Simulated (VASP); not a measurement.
Sb, 2 atoms in the cell. The cell holds a slab with vacuum, 2 atoms: a = 4.105 Å, b = 4.013 Å, c = 26.855 Å, α = 90.00°, β = 90.00°, γ = 120.76°.  This cell differs from its parent crystal: uniaxial y strain -3.0%.

```yaml
Program: VASP 6.6.1
Task: single point
Functional: HSE06
Potentials_or_basis: VASP PAW PBE potentials, release 64 (Sb)
Cutoff: 520 eV
k_mesh: 6 × 6 × 1
Occupations: gaussian, width 0.01 eV
Spin: no spin polarisation
Dipole_correction: yes
Grid_for_exact_exchange_PRECFOCK: Normal
Further_INCAR_settings: ALGO = Normal; EDIFF = 1e-06; NBANDS = 12
Share_of_exact_exchange: 0.25
Screening_parameter: 0.2079 1/Å
```

Potentials or basis: VASP PAW PBE potentials, release 64 (Sb).

Launch:

```console
$ cat potpaw_PBE.64/Sb/POTCAR > POTCAR
$ cp INCAR.step1 INCAR
$ mpirun -np 1 vasp_std > vasp.out
$ cp INCAR.step2 INCAR
$ mpirun -np 1 vasp_std > vasp.out
```

Hardware: 1 thread of Intel Xeon 8259CL, on a shared host.

Problem. Estimate the wall time of this run.

Solution. It took 37 min on 1 thread of Intel Xeon 8259CL, with other jobs on the host, peak memory 0.63 GiB. Counts: k points 13.
